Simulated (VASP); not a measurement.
# MgCd2SO2 (P4mm) in VASP: single point with PBE

Aim: the single point of MgCd2SO2 with PBE.

Everything below comes from runs of VASP 6.6.1. Logs are shortened: lines on timing, memory, paths and dates and some standing lists are left out, and cuts for length are marked.

## (1) The cell of the first run

The structure is tetragonal, space group P4mm (No. 99). The conventional cell has a = 4.383 Å, b = 4.383 Å, c = 6.797 Å, α = 90.00°, β = 90.00°, γ = 90.00°. Mg (site symmetry 4mm) has 1 S at 1.79 Å and 4 Cd at 2.22 Å within 2.4 Å. Within 2.9 Å of Cd (site symmetry 2mm) lie 2 Mg at 2.22 Å. Within 2.5 Å of S (site symmetry 4mm) lie 1 Mg at 1.79 Å and 4 O at 2.44 Å. Within 3.3 Å of O (site symmetry 2mm) lie 2 S at 2.44 Å and 4 O at 3.10 Å and 1 Cd at 3.21 Å.

The cell was generated, and may not be a known phase.

## (2) Single point, PBE

Contents of INCAR:

```
  PREC = Accurate
  ENCUT = 600
  EDIFF = 1E-6
  ISMEAR = 0
  SIGMA = 0.1
  LREAL = F
  LASPH = T
  NELM = 120
  ALGO = Normal
  ISIF = 2
  LWAVE = F
  LCHARG = F
  GGA = PE
  NBANDS = 31
  GGA_COMPAT = F
```

Contents of KPOINTS:

```
regular mesh
0
Gamma
  4 4 4
```

Contents of POSCAR:

```
MgCd2SO2
1.0
    4.3828702000      0.0000000000      0.0000000000
    0.0000000000      4.3828702000      0.0000000000
    0.0000000000      0.0000000000      6.7974068800
Mg Cd S O
1 2 1 2
Direct
    0.5000000000      0.5000000000      0.0638070700
    0.5000000000      0.0000000000      0.1143985600
    0.0000000000      0.5000000000      0.1143985600
    0.5000000000      0.5000000000      0.8005668600
    0.5000000000      0.0000000000      0.6415990800
    0.0000000000      0.5000000000      0.6415990800
```

Potentials or basis: VASP PAW PBE potentials, release 64 (Mg, Cd, S, O).

Launch:

```bash
$ cat potpaw_PBE.64/Mg/POTCAR potpaw_PBE.64/Cd/POTCAR potpaw_PBE.64/S/POTCAR potpaw_PBE.64/O/POTCAR > POTCAR
$ mpirun -np 1 vasp_std > vasp.out
```

OUTCAR:

```text
PREC = Accurate
   ENCUT = 600
   EDIFF = 1E-6
   ISMEAR = 0
   LREAL = F
   LASPH = T
   NELM = 120
   ISIF = 2
   GGA = PE

 ion  position               nearest neighbor table
   1  0.500  0.500  0.064-   4 1.79   3 2.22   2 2.22   2 2.22   3 2.22
   2  0.500  0.000  0.114-   1 2.22   1 2.22   4 3.06   4 3.06   3 3.10   3 3.10   3 3.10   3 3.10

   3  0.000  0.500  0.114-   1 2.22   1 2.22   4 3.06   4 3.06   2 3.10   2 3.10   2 3.10   2 3.10

   4  0.500  0.500  0.801-   1 1.79   2 3.06   3 3.06   2 3.06   3 3.06
   5  0.500  0.000  0.642-
   6  0.000  0.500  0.642-

  LATTYP: Found a simple tetragonal cell.
 ALAT       =     4.3828702000
 C/A-ratio  =     1.5509030772

  Lattice vectors:

 A1 = (   4.3828702000,   0.0000000000,   0.0000000000)
 A2 = (   0.0000000000,   4.3828702000,   0.0000000000)
 A3 = (   0.0000000000,   0.0000000000,   6.7974068800)

Analysis of symmetry for initial positions (statically):
=====================================================================
 Subroutine PRICEL returns:
 Original cell was already a primitive cell.

 Routine SETGRP: Setting up the symmetry group for a
 simple tetragonal supercell.

 Subroutine GETGRP returns: Found  8 space group operations
 (whereof  8 operations were pure point group operations)
 out of a pool of 16 trial point group operations.

The static configuration has the point symmetry C_4v.

Analysis of symmetry for dynamics (positions and initial velocities):
=====================================================================
 Subroutine PRICEL returns:
 Original cell was already a primitive cell.

 Routine SETGRP: Setting up the symmetry group for a
 simple tetragonal supercell.

 Subroutine GETGRP returns: Found  8 space group operations
 (whereof  8 operations were pure point group operations)
 out of a pool of 16 trial point group operations.

The dynamic configuration has the point symmetry C_4v.

 Subroutine INISYM returns: Found  8 space group operations
 (whereof  8 operations are pure point group operations),
 and found     1 'primitive' translations

----------------------------------------------------------------------------------------

                                     Primitive cell

  volume of cell :     130.5751

[... 88 lines left out ...]
   NELM   =    120;   NELMIN=  2; NELMDL= -5     # of ELM steps
   EDIFF  = 0.1E-05   stopping-criterion for ELM
   LREAL  =      F    real-space projection
   EDIFFG = 0.1E-04   stopping-criterion for IOM
   NSW    =      0    number of steps for IOM
   IBRION =     -1    ionic relax: 0-MD 1-quasi-New 2-CG
   NFREE  =      0    steps in history (QN), initial steepest desc. (CG)
   ISIF   =      2    stress and relaxation
   ISYM   =      2    0-nonsym 1-usesym 2-fastsym
   POTIM  = 0.5000    time-step for ionic-motion
   TEBEG  =    0.0;   TEEND  =   0.0 temperature during run
   PSTRESS=    0.0 pullay stress
   NELECT =      44.0000    total number of electrons
   NUPDOWN=      -1.0000    fix difference up-down
   EMIN   =  10.00;   EMAX   =-10.00  energy-range for DOS
   EFERMI =   0.00;   METHOD = LEGACY
   ISMEAR =     0;   SIGMA  =   0.10  broadening in eV -4-tet -1-fermi 0-gaus
   EFERMI_NEDOS =   21; number of points for ismear=-14 and -15
   IALGO  =     38    algorithm
   IMIX   =      4    mixing-type and parameters
     AMIX     =   0.40;   BMIX     =  1.00
     AMIX_MAG =   1.60;   BMIX_MAG =  1.00
  volume/ion in A,a.u.               =      21.76       146.86
  Fermi-wavevector in a.u.,A,eV,Ry     =   1.139215  2.152804 17.657777  1.297810
  Thomas-Fermi vector in A             =   2.275918
   LORBIT       =      0    0 simple, 1 ext, 2 COOP (PROOUT), +10 PAW based schemes
   GGA     = PE    functional components
   LHFCALC =     F    Hartree Fock is set to
   AEXX    =    0.0000 exact exchange contribution
   IVDW    =     0    specifies the selected vdW correction
   LEPSILON=     F    determine dielectric tensor
   LRPA    =     F    only Hartree local field effects (RPA)
 non-spin polarized calculation
 Gauss-broadening in eV      SIGMA  =   0.10
  energy-cutoff  :      600.00
  volume of cell :      130.58
 maximum number of plane-waves:      4395
 NGX is ok and might be reduce to    36

 number of electron      43.9999988 magnetization

 Free energy of the ion-electron system (eV)
  ---------------------------------------------------
  ext. energy  EPLUGINS =         0.00000000
  ---------------------------------------------------
  free energy    TOTEN  =        -4.74187678 eV

  energy without entropy =       -4.69913000  energy(sigma->0) =       -4.72050339

 E-fermi :   0.2699     XC(G=0):  -8.5844

 val. band max:        0.2695659794   @ k =   0.2500   0.0000   0.0000
 cond. band min:       0.3377096741   @ k =   0.5000   0.5000   0.5000
 fundamental gap:      0.0681436947
 Fermi energy:         0.2699085724

 k-point     1 :       0.0000    0.0000    0.0000
  band No.  band energies     occupation
      1     -15.9939      2.00000
      2     -15.1673      2.00000
      3     -12.4539      2.00000
      4     -10.1607      2.00000
      5      -9.9540      2.00000
      6      -9.2800      2.00000
[... 601 lines left out ...]
     30       7.4054      0.00000
     31       9.6642      0.00000

------------------------ aborting loop because EDIFF is reached ----------------------------------------

  FORCE on cell =-STRESS in cart. coord.  units (eV):
  Direction    XX          YY          ZZ          XY          YZ          ZX
  --------------------------------------------------------------------------------------
  -------------------------------------------------------------------------------------
  Total       14.7920621     14.7920621     20.0230190      0.0000000      0.0000000      0.0000000
  in kB      181.5009154    181.5009154    245.6855745      0.0000000      0.0000000      0.0000000
  external PRESSURE =     202.8958018 kB  Pullay stress =       0.0000000 kB

 VOLUME and BASIS-vectors are now :
 -----------------------------------------------------------------------------
  energy-cutoff  :      600.00
  volume of cell :      130.58
      direct lattice vectors                 reciprocal lattice vectors
     4.382870200  0.000000000  0.000000000     0.228160989  0.000000000  0.000000000
     0.000000000  4.382870200  0.000000000     0.000000000  0.228160989  0.000000000
     0.000000000  0.000000000  6.797406880     0.000000000  0.000000000  0.147114925

 POSITION                                       TOTAL-FORCE (eV/Angst)
 -----------------------------------------------------------------------------------
      2.19144      2.19144      0.43372         0.000000     -0.000000     12.046555
      2.19144      0.00000      0.77761         0.000000      0.000000      1.344895
      0.00000      2.19144      0.77761        -0.000000      0.000000      1.344895
      2.19144      2.19144      5.44178         0.000000     -0.000000    -17.289004
      2.19144      0.00000      4.36121         0.000000      0.000000      1.276329
      0.00000      2.19144      4.36121        -0.000000     -0.000000      1.276329
 -----------------------------------------------------------------------------------
    total drift:                                0.000000     -0.000000     -0.000441

  FREE ENERGIE OF THE ION-ELECTRON SYSTEM (eV)
  ---------------------------------------------------
  free  energy   TOTEN  =        -4.7418767813 eV

  energy  without entropy=       -4.6991299954  energy(sigma->0) =       -4.72050339
```

OSZICAR:

```text
N       E                     dE             d eps       ncg     rms          rms(c)
DAV:   1     0.340195329051E+03    0.34020E+03   -0.23192E+04  1116   0.144E+03
DAV:   2     0.146991396680E+02   -0.32550E+03   -0.31005E+03  1270   0.339E+02
DAV:   3    -0.105785662137E+02   -0.25278E+02   -0.24810E+02  1271   0.911E+01
DAV:   4    -0.109003734598E+02   -0.32181E+00   -0.32134E+00  1305   0.102E+01
DAV:   5    -0.109055800626E+02   -0.52066E-02   -0.52056E-02  1298   0.121E+00    0.159E+01
DAV:   6    -0.145898501553E+02   -0.36843E+01   -0.12235E+02  1433   0.399E+01    0.276E+01
DAV:   7    -0.510963041230E+01    0.94802E+01   -0.50854E+01  1258   0.189E+01    0.636E+00
DAV:   8    -0.480412330623E+01    0.30551E+00   -0.23097E+00  1214   0.579E+00    0.231E+00
DAV:   9    -0.474420030488E+01    0.59923E-01   -0.18572E-01  1327   0.206E+00    0.131E+00
DAV:  10    -0.473994030980E+01    0.42600E-02   -0.33710E-02  1256   0.863E-01    0.446E-01
DAV:  11    -0.474118526872E+01   -0.12450E-02   -0.58708E-03  1293   0.329E-01    0.358E-01
DAV:  12    -0.474174363421E+01   -0.55837E-03   -0.38136E-03  1249   0.238E-01    0.167E-01
DAV:  13    -0.474182999075E+01   -0.86357E-04   -0.37275E-04  1277   0.987E-02    0.901E-02
DAV:  14    -0.474184985031E+01   -0.19860E-04   -0.10766E-04  1280   0.417E-02    0.367E-02
DAV:  15    -0.474187365890E+01   -0.23809E-04   -0.42444E-05  1271   0.244E-02    0.915E-03
DAV:  16    -0.474187759018E+01   -0.39313E-05   -0.39185E-06  1151   0.862E-03    0.125E-02
DAV:  17    -0.474187678127E+01    0.80891E-06   -0.33355E-06   960   0.623E-03
   1 F= -.47418768E+01 E0= -.47205034E+01  d E =-.427468E-01
```

stdout:

```text
POSCAR found type information on POSCAR MgCdS O
 POSCAR found :  4 types and       6 ions
 scaLAPACK will be used
 LDA part: xc-table for (Slater+PW92), standard interpolation
 POSCAR, INCAR and KPOINTS ok, starting setup
 FFT: planning ... GRIDC
 FFT: planning ... GRID_SOFT
 FFT: planning ... GRID
 WAVECAR not read
 entering main loop
```

It used 83 s of CPU time on 1 thread of Intel(R) Xeon(R) Processor (Emerald Rapids) (shared host).

Results:

| Property | Result |
| --- | --- |
| Free energy | -4.7419 eV |
| Pressure | 20.3 GPa |
| Largest force | 17.289 eV/Å |
| Band gap on the k mesh | zero (bands 22 and 23 overlap by 0.36 eV) |

Forces in eV/Å, atoms in the order of the input:
```
Mg    0.000   0.000  12.047
Cd    0.000   0.000   1.345
Cd    0.000   0.000   1.345
S     0.000   0.000 -17.289
O     0.000   0.000   1.276
O     0.000   0.000   1.276
```

Caveat: the stress differs along the axes, from 18 to 25 GPa; semilocal functionals underestimate gaps, and a narrow one can read as zero; forces of over 1 eV/Å act on the atoms, so gaps and moduli don't describe the material at rest.

The gap in the log of VASP goes by the Fermi energy; the results here count the filled bands.